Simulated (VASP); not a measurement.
# GaP (Imm2) in VASP: notebook

The runs below take GaP through single point, with r2SCAN.

Program: VASP 6.6.1. These are calculated values, not measurements. Logs are shortened: lines on timing, memory, paths and dates and some standing lists are left out, and cuts for length are marked.

### 1 The cell of the first run

The structure is orthorhombic, space group Imm2 (No. 44). The conventional cell has a = 3.816 Å, b = 3.878 Å, c = 5.396 Å, α = 90.00°, β = 90.00°, γ = 90.00°. Within 3.1 Å of Ga (site symmetry mm2) lie 4 P at 2.34 to 2.36 Å. Within 3.1 Å of P (site symmetry mm2) lie 4 Ga at 2.34 to 2.36 Å.

### 2 Single point, r2SCAN (strained cell)

Input file POSCAR:

```
GaP
1.0
    0.0218040000      2.7200490000      2.6982450000
    2.7200490000      0.0218040000      2.6982450000
    2.7418530000      2.7418530000      0.0000000000
Ga P
1 1
Direct
    0.0011201906      0.0011201906     -0.0011201906
    0.2488798094      0.2488798094      0.2511201906
```

Input file INCAR.step1:

```
SYSTEM = GaP
PREC = Accurate
ENCUT = 550
ISMEAR = 0
SIGMA = 0.02
LREAL = .FALSE.
LASPH = .TRUE.
NELM = 120
NBANDS = 16
GGA = PE
ALGO = Normal
EDIFF = 1E-5
LWAVE = .TRUE.
LCHARG = .FALSE.
GGA_COMPAT = .FALSE.
```

Input file INCAR.step2:

```
SYSTEM = GaP
PREC = Accurate
ENCUT = 550
EDIFF = 1E-6
ISMEAR = 0
SIGMA = 0.02
LREAL = .FALSE.
LASPH = .TRUE.
NELM = 120
ALGO = Normal
ISIF = 2
LWAVE = .FALSE.
LCHARG = .FALSE.
METAGGA = R2SCAN
LMIXTAU = .TRUE.
NBANDS = 16
ISTART = 1
GGA_COMPAT = .FALSE.
```

Input file KPOINTS:

```
regular mesh
0
G
  8 8 8
  0 0 0
```

Potentials or basis: VASP PAW PBE potentials, release 64 (Ga_d, P).

Launch:

```console
$ cat potpaw_PBE.64/Ga_d/POTCAR potpaw_PBE.64/P/POTCAR > POTCAR
$ cp INCAR.step1 INCAR
$ mpirun -np 1 vasp_std > vasp.out
$ cp INCAR.step2 INCAR
$ mpirun -np 1 vasp_std > vasp.out
```

OUTCAR:

```text
SYSTEM = GaP
   PREC = Accurate
   ENCUT = 550
   EDIFF = 1E-6
   ISMEAR = 0
   LREAL = .FALSE.
   LASPH = .TRUE.
   NELM = 120
   ISIF = 2
   METAGGA = R2SCAN
   ISTART = 1

 ion  position               nearest neighbor table
   1  0.001  0.001  0.999-   2 2.34   2 2.34   2 2.36   2 2.36
   2  0.249  0.249  0.251-   1 2.34   1 2.34   1 2.36   1 2.36

  LATTYP: Found a body centered orthorhombic cell.
 ALAT       =     3.8158946736
 B/A-ratio  =     1.0161616162
 C/A-ratio  =     1.4142135624

  Lattice vectors:

 A1 = (   2.7200490000,   0.0218040000,  -2.6982450000)
 A2 = (  -2.7200490000,  -0.0218040000,  -2.6982450000)
 A3 = (   0.0218040000,   2.7200490000,   2.6982450000)

Analysis of symmetry for initial positions (statically):
=====================================================================
 Subroutine PRICEL returns:
 Original cell was already a primitive cell.

 Routine SETGRP: Setting up the symmetry group for a
 body centered orthorhombic supercell.

 Subroutine GETGRP returns: Found  4 space group operations
 (whereof  4 operations were pure point group operations)
 out of a pool of  8 trial point group operations.

The static configuration has the point symmetry C_2v.

Analysis of symmetry for dynamics (positions and initial velocities):
=====================================================================
 Subroutine PRICEL returns:
 Original cell was already a primitive cell.

 Routine SETGRP: Setting up the symmetry group for a
 body centered orthorhombic supercell.

 Subroutine GETGRP returns: Found  4 space group operations
 (whereof  4 operations were pure point group operations)
 out of a pool of  8 trial point group operations.

The dynamic configuration has the point symmetry C_2v.

 Subroutine INISYM returns: Found  4 space group operations
 (whereof  4 operations are pure point group operations),
 and found     1 'primitive' translations

----------------------------------------------------------------------------------------

                                     Primitive cell

  volume of cell :      39.9243

  direct lattice vectors                    reciprocal lattice vectors
     0.021804000  2.720049000  2.698245000    -0.185305634  0.185305634  0.185305634
     2.720049000  0.021804000  2.698245000     0.185305634 -0.185305634  0.185305634
     2.741853000  2.741853000  0.000000000     0.182358427  0.182358427 -0.185305634

  length of vectors
     3.831405494  3.831405494  3.877565699     0.320958773  0.320958773  0.317564749

  position of ions in fractional coordinates (direct lattice)
     0.001120191  0.001120191  0.998879809
     0.248879809  0.248879809  0.251120191

  ion indices of the primitive-cell ions
   primitive index   ion index
                 1           1
                 2           2

----------------------------------------------------------------------------------------

 KPOINTS: regular mesh

Automatic generation of k-mesh.
 Grid dimensions read from file:
 generate k-points for:    8    8    8

 Generating k-lattice:

  Cartesian coordinates                     Fractional coordinates (reciprocal lattice)
    -0.023163204  0.023163204  0.023163204     0.125000000  0.000000000  0.000000000
     0.023163204 -0.023163204  0.023163204     0.000000000  0.125000000  0.000000000
     0.022794803  0.022794803 -0.023163204     0.000000000  0.000000000  0.125000000

  Length of vectors
     0.040119847  0.040119847  0.039695594

  Shift w.r.t. Gamma in fractional coordinates (k-lattice)
     0.000000000  0.000000000  0.000000000

 Subroutine IBZKPT returns following result:
 ===========================================

 Found     95 irreducible k-points:

 Following reciprocal coordinates:
            Coordinates               Weight
  0.000000  0.000000  0.000000      1.000000
  0.125000  0.000000  0.000000      4.000000
  0.250000  0.000000  0.000000      4.000000
  0.375000  0.000000  0.000000      4.000000
  0.500000  0.000000  0.000000      2.000000
  0.125000  0.125000  0.000000      2.000000
[... 16 lines left out ...]
  0.125000  0.000000  0.125000      4.000000
  0.250000  0.000000  0.125000      8.000000
 [... further k-points ...]
   k-points           NKPTS =     95   k-points in BZ     NKDIM =     95   number of bands    NBANDS=     16
   number of dos      NEDOS =    301   number of ions     NIONS =      2
   total plane-waves  NPLWV =  27000
   dimension x,y,z NGX =    30 NGY =   30 NGZ =   30
   dimension x,y,z NGXF=    60 NGYF=   60 NGZF=   60
   ions per type =               1   1
   NGX,Y,Z   is equivalent  to a cutoff of  13.02, 13.02, 12.86 a.u.
   NGXF,Y,Z  is equivalent  to a cutoff of  26.03, 26.03, 25.72 a.u.
 SYSTEM =  GaP
   PREC   = accura    normal or accurate (medium, high low for compatibility)
   ISTART =      1    job   : 0-new  1-cont  2-samecut
   ICHARG =      0    charge: 1-file 2-atom 10-const
   ISPIN  =      1    spin polarized calculation?
   LNONCOLLINEAR =      F non collinear calculations
   LSORBIT =      F    spin-orbit coupling
   LASPH  =      T    aspherical Exc in radial PAW
   ENCUT  =  550.0 eV  40.42 Ry    6.36 a.u.   7.33  7.33  7.41*2*pi/ulx,y,z
   NELM   =    120;   NELMIN=  2; NELMDL=  0     # of ELM steps
   EDIFF  = 0.1E-05   stopping-criterion for ELM
   LREAL  =      F    real-space projection
   EDIFFG = 0.1E-04   stopping-criterion for IOM
   NSW    =      0    number of steps for IOM
   IBRION =     -1    ionic relax: 0-MD 1-quasi-New 2-CG
   NFREE  =      0    steps in history (QN), initial steepest desc. (CG)
   ISIF   =      2    stress and relaxation
   ISYM   =      2    0-nonsym 1-usesym 2-fastsym
   POTIM  = 0.5000    time-step for ionic-motion
   TEBEG  =    0.0;   TEEND  =   0.0 temperature during run
   PSTRESS=    0.0 pullay stress
   NELECT =      18.0000    total number of electrons
   NUPDOWN=      -1.0000    fix difference up-down
   EMIN   =  10.00;   EMAX   =-10.00  energy-range for DOS
   EFERMI =   0.00;   METHOD = LEGACY
   ISMEAR =     0;   SIGMA  =   0.02  broadening in eV -4-tet -1-fermi 0-gaus
   EFERMI_NEDOS =   21; number of points for ismear=-14 and -15
   IALGO  =     38    algorithm
   IMIX   =      4    mixing-type and parameters
     AMIX     =   0.40;   BMIX     =  1.00
     AMIX_MAG =   1.60;   BMIX_MAG =  1.00
  volume/ion in A,a.u.               =      19.96       134.71
  Fermi-wavevector in a.u.,A,eV,Ry     =   1.255317  2.372205 21.440338  1.575820
  Thomas-Fermi vector in A             =   2.389079
   LORBIT       =      0    0 simple, 1 ext, 2 COOP (PROOUT), +10 PAW based schemes
   METAGGA = R2SCAN    functional components
   LHFCALC =     F    Hartree Fock is set to
   AEXX    =    0.0000 exact exchange contribution
   IVDW    =     0    specifies the selected vdW correction
   LEPSILON=     F    determine dielectric tensor
   LRPA    =     F    only Hartree local field effects (RPA)
 non-spin polarized calculation
 Gauss-broadening in eV      SIGMA  =   0.02
  energy-cutoff  :      550.00
  volume of cell :       39.92
 maximum number of plane-waves:      1195
 NGX is ok and might be reduce to    30
   NGX = 15   NGY = 15   NGZ = 15

 number of electron      17.9999991 magnetization

 Free energy of the ion-electron system (eV)
  ---------------------------------------------------
  ext. energy  EPLUGINS =         0.00000000
  ---------------------------------------------------
  free energy    TOTEN  =       -21.45807622 eV

  energy without entropy =      -21.45807622  energy(sigma->0) =      -21.45807622

 E-fermi :   4.7473     XC(G=0): -10.6168

 val. band max:        4.6560938663   @ k =   0.0000   0.0000   0.0000
 cond. band min:       6.3769442096   @ k =   0.5000   0.5000   0.0000
 fundamental gap:      1.7208503434
 Fermi energy:         4.7472899720

 k-point     1 :       0.0000    0.0000    0.0000
  band No.  band energies     occupation
      1     -10.4091      2.00000
      2     -10.4078      2.00000
      3     -10.4061      2.00000
      4     -10.2903      2.00000
      5     -10.2889      2.00000
      6      -8.5241      2.00000
[... 8 lines left out ...]
     15      14.8240      0.00000
     16      14.9714      0.00000

 k-point     2 :       0.1250    0.0000    0.0000
  band No.  band energies     occupation
      1     -10.4261      2.00000
      2     -10.4023      2.00000
      3     -10.4015      2.00000
      4     -10.2903      2.00000
      5     -10.2889      2.00000
      6      -8.3034      2.00000
[... 8 lines left out ...]
     15      14.3218      0.00000
     16      15.0809      0.00000

 k-point     3 :       0.2500    0.0000    0.0000
  band No.  band energies     occupation
      1     -10.4638      2.00000
      2     -10.3906      2.00000
      3     -10.3899      2.00000
      4     -10.2887      2.00000
      5     -10.2875      2.00000
      6      -7.6807      2.00000
[... 8 lines left out ...]
     15      14.1521      0.00000
     16      15.1777      0.00000

 k-point     4 :       0.3750    0.0000    0.0000
  band No.  band energies     occupation
      1     -10.4964      2.00000
      2     -10.3815      2.00000
      3     -10.3808      2.00000
      4     -10.2844      2.00000
      5     -10.2834      2.00000
      6      -6.8125      2.00000
[... 8 lines left out ...]
     15      15.3111      0.00000
     16      15.4735      0.00000
[... 324 lines left out ...]
 k-point    22 :       0.0000    0.0000    0.1250
  band No.  band energies     occupation
      1     -10.4242      2.00000
      2     -10.4039      2.00000
      3     -10.4015      2.00000
      4     -10.2905      2.00000
      5     -10.2886      2.00000
      6      -8.3093      2.00000
[... 8 lines left out ...]
     15      14.3106      0.00000
     16      15.0411      0.00000

 k-point    23 :       0.1250    0.0000    0.1250
  band No.  band energies     occupation
      1     -10.4360      2.00000
      2     -10.3980      2.00000
      3     -10.3959      2.00000
      4     -10.2937      2.00000
      5     -10.2863      2.00000
      6      -8.2357      2.00000
[... 8 lines left out ...]
     15      15.1867      0.00000
     16      15.4338      0.00000

 k-point    24 :       0.2500    0.0000    0.1250
  band No.  band energies     occupation
      1     -10.4658      2.00000
      2     -10.3873      2.00000
      3     -10.3845      2.00000
      4     -10.2972      2.00000
      5     -10.2829      2.00000
      6      -7.7460      2.00000
[... 8 lines left out ...]
     15      15.1833      0.00000
     16      16.4793      0.00000

 [... further k-points ...]

------------------------ aborting loop because EDIFF is reached ----------------------------------------

  FORCE on cell =-STRESS in cart. coord.  units (eV):
  Direction    XX          YY          ZZ          XY          YZ          ZX
  --------------------------------------------------------------------------------------
  -------------------------------------------------------------------------------------
  Total        0.2587877      0.2587877      0.4137548     -0.3000038      0.0000000      0.0000000
  in kB       10.3852573     10.3852573     16.6041506    -12.0392776      0.0000000      0.0000000
  external PRESSURE =      12.4582217 kB  Pullay stress =       0.0000000 kB

 VOLUME and BASIS-vectors are now :
 -----------------------------------------------------------------------------
  energy-cutoff  :      550.00
  volume of cell :       39.92
      direct lattice vectors                 reciprocal lattice vectors
     0.021804000  2.720049000  2.698245000    -0.185305634  0.185305634  0.185305634
     2.720049000  0.021804000  2.698245000     0.185305634 -0.185305634  0.185305634
     2.741853000  2.741853000  0.000000000     0.182358427  0.182358427 -0.185305634

 POSITION                                       TOTAL-FORCE (eV/Angst)
 -----------------------------------------------------------------------------------
      2.74185      2.74185      0.00605         0.000000      0.000000     -0.002571
      1.37093      1.37093      1.34308         0.000000      0.000000      0.002571
 -----------------------------------------------------------------------------------
    total drift:                               -0.000002     -0.000002     -0.004992

  FREE ENERGIE OF THE ION-ELECTRON SYSTEM (eV)
  ---------------------------------------------------
  free  energy   TOTEN  =       -21.4580762226 eV

  energy  without entropy=      -21.4580762226  energy(sigma->0) =      -21.45807622
```

It took 2.3 min on 1 thread of Intel Xeon Platinum 8559C (Emerald Rapids), shared host; peak memory 0.21 GiB.

What came out:

```
Free energy            : -21.4581 eV
Pressure               : 1.2 GPa
Band gap on the k mesh : 1.72 eV (least direct gap 2.40 eV)
```

Forces on the atoms (eV/Å):
```
Ga   0.000  0.000 -0.003
P    0.000  0.000  0.003
```

Caveat: the cell differs from its parent crystal (strained cell); the PAW data sets were made with another functional, which shifts forces and pressure a little.

### 3 Single point, r2SCAN (strained cell)

Input file POSCAR:

```
GaP
1.0
    0.0209194368      2.7191644368      2.6982450000
    2.7191644368      0.0209194368      2.6982450000
    2.7400838735      2.7400838735     -0.0000000001
Ga P
1 1
Direct
    0.0010966775      0.0010966775     -0.0010966775
    0.2489033225      0.2489033225      0.2510966775
```

Input file INCAR.step1:

```
PREC = Accurate
ENCUT = 550
ISMEAR = 0
SIGMA = 0.02
LREAL = F
LASPH = T
NELM = 120
NBANDS = 16
GGA = PE
ALGO = Normal
EDIFF = 1E-5
LWAVE = T
LCHARG = F
GGA_COMPAT = F
```

Input file INCAR.step2:

```
PREC = Accurate
ENCUT = 550
EDIFF = 1E-6
ISMEAR = 0
SIGMA = 0.02
LREAL = F
LASPH = T
NELM = 120
ALGO = Normal
ISIF = 2
LWAVE = F
LCHARG = F
METAGGA = R2SCAN
LMIXTAU = T
NBANDS = 16
ISTART = 1
GGA_COMPAT = F
```

Input file KPOINTS:

```
Automatic mesh
0
Gamma
  8 8 8
```

Potentials or basis: VASP PAW PBE potentials, release 64 (Ga_d, P).

Launch:

```console
$ cat potpaw_PBE.64/Ga_d/POTCAR potpaw_PBE.64/P/POTCAR > POTCAR
$ cp INCAR.step1 INCAR
$ mpirun -np 1 vasp_std > vasp.out
$ cp INCAR.step2 INCAR
$ mpirun -np 1 vasp_std > vasp.out
```

OUTCAR:

```text
PREC = Accurate
   ENCUT = 550
   EDIFF = 1E-6
   ISMEAR = 0
   LREAL = F
   LASPH = T
   NELM = 120
   ISIF = 2
   METAGGA = R2SCAN
   ISTART = 1

 ion  position               nearest neighbor table
   1  0.001  0.001  0.999-   2 2.34   2 2.34   2 2.35   2 2.35
   2  0.249  0.249  0.251-   1 2.34   1 2.34   1 2.35   1 2.35

  LATTYP: Found a body centered orthorhombic cell.
 ALAT       =     3.8158946736
 B/A-ratio  =     1.0155059579
 C/A-ratio  =     1.4142135624

[... 645 lines left out ...]

------------------------ aborting loop because EDIFF is reached ----------------------------------------

  FORCE on cell =-STRESS in cart. coord.  units (eV):
  Direction    XX          YY          ZZ          XY          YZ          ZX
  --------------------------------------------------------------------------------------
  -------------------------------------------------------------------------------------
  Total        0.2754882      0.2754882      0.4243621     -0.2864876      0.0000000      0.0000000
  in kB       11.0625946     11.0625946     17.0408232    -11.5042902      0.0000000      0.0000000
  external PRESSURE =      13.0553375 kB  Pullay stress =       0.0000000 kB

 VOLUME and BASIS-vectors are now :
 -----------------------------------------------------------------------------
  energy-cutoff  :      550.00
  volume of cell :       39.90
      direct lattice vectors                 reciprocal lattice vectors
     0.020919437  2.719164437  2.698245000    -0.185305634  0.185305634  0.185305634
     2.719164437  0.020919437  2.698245000     0.185305634 -0.185305634  0.185305634
     2.740083874  2.740083874 -0.000000000     0.182476166  0.182476166 -0.185305634

 POSITION                                       TOTAL-FORCE (eV/Angst)
 -----------------------------------------------------------------------------------
      2.74008      2.74008      0.00592        -0.000000     -0.000000     -0.004779
      1.37004      1.37004      1.34320         0.000000      0.000000      0.004779
 -----------------------------------------------------------------------------------
    total drift:                               -0.000002     -0.000002     -0.004917

  FREE ENERGIE OF THE ION-ELECTRON SYSTEM (eV)
  ---------------------------------------------------
  free  energy   TOTEN  =       -21.4580939250 eV

  energy  without entropy=      -21.4580939250  energy(sigma->0) =      -21.45809393
```

OUTCAR.step1:

```text
PREC = Accurate
   ENCUT = 550
   ISMEAR = 0
   LREAL = F
   LASPH = T
[... 679 lines left out ...]
 -----------------------------------------------------------------------------------
      2.74008      2.74008      0.00592         0.000000      0.000000      0.006179
      1.37004      1.37004      1.34320        -0.000000     -0.000000     -0.006179
 -----------------------------------------------------------------------------------
    total drift:                                0.000000      0.000000      0.000085

  FREE ENERGIE OF THE ION-ELECTRON SYSTEM (eV)
  ---------------------------------------------------
  free  energy   TOTEN  =        -9.1023385904 eV

  energy  without entropy=       -9.1023385904  energy(sigma->0) =       -9.10233859
```

Run time: 2.4 min. Hardware: 1 thread of Intel Xeon Platinum 8559C (Emerald Rapids), shared host; peak memory 0.2 GiB.

What came out:

```yaml
Free_energy: -21.4581 eV
Pressure: 1.3 GPa
Largest_force: 0.005 eV/Å
Band_gap_on_the_k_mesh: 1.73 eV (least direct gap 2.41 eV)
```

Forces on the atoms (eV/Å):
```
Ga   0.000  0.000 -0.005
P    0.000  0.000  0.005
```

Stress tensor (GPa, compression positive):
```
 1.11 -1.15  0.00
-1.15  1.11  0.00
 0.00  0.00  1.70
```

Caveat: the cell differs from its parent crystal (strained cell); the PAW data sets were made with another functional, which shifts forces and pressure a little. A k mesh can miss the band edges.
